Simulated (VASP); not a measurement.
Input of a VASP 6.6.1 run:

Contents of POSCAR:

```
NiO
1.0
   -2.0862629728     -2.0862629728      4.1843748098
   -4.1843748098     -2.0862629728      2.0862629728
   -2.0862629728     -4.1843748098      2.0862629728
Ni O
2 2
Direct
    0.0000000000      0.0000000000      0.0000000000
    0.5000000000      0.5000000000      0.5000000000
    1.2500000000     -0.7500000000     -0.7500000000
    1.7500000000     -0.2500000000     -0.2500000000
```

File INCAR.step1:

```
PREC = Accurate
ENCUT = 520
ISMEAR = 0
SIGMA = 0.05
LREAL = F
LASPH = T
NELM = 150
ISPIN = 2
MAGMOM = 1.73 -1.73 0 0
LMAXMIX = 4
NBANDS = 28
GGA = PE
ALGO = Normal
EDIFF = 1E-4
LWAVE = T
LCHARG = F
```

Contents of INCAR.step2:

```
PREC = Accurate
ENCUT = 520
EDIFF = 1E-7
ISMEAR = 0
SIGMA = 0.05
LREAL = F
LASPH = T
NELM = 150
ALGO = Normal
ISIF = 2
LWAVE = F
LCHARG = F
ISPIN = 2
MAGMOM = 1.73 -1.73 0 0
LORBIT = 11
LMAXMIX = 4
METAGGA = R2SCAN
LMIXTAU = T
NBANDS = 28
ISTART = 1
```

File KPOINTS:

```
Automatic mesh
0
Gamma
  10 10 10
```

Potentials or basis: VASP PAW PBE potentials, release 64 (Ni, O).

The run is started by

```sh
$ cat potpaw_PBE.64/Ni/POTCAR potpaw_PBE.64/O/POTCAR > POTCAR
$ cp INCAR.step1 INCAR
$ mpirun -np 1 vasp_std > vasp.out
$ cp INCAR.step2 INCAR
$ mpirun -np 1 vasp_std > vasp.out
```

**Question.** Estimate the site moments.

**Answer.** Ni +1.56, -1.56; O +0.00 μB.

**Question.** Estimate the band gap on the k mesh.

**Answer.** 2.30 eV.

Caveat: the cell stands under tension. A k mesh can miss the band edges.

Run time: the r2SCAN single point behind this (4 atoms in its input) took 58 min (wall time) on one MPI rank of Intel Xeon 8259CL. The host was shared with other jobs.
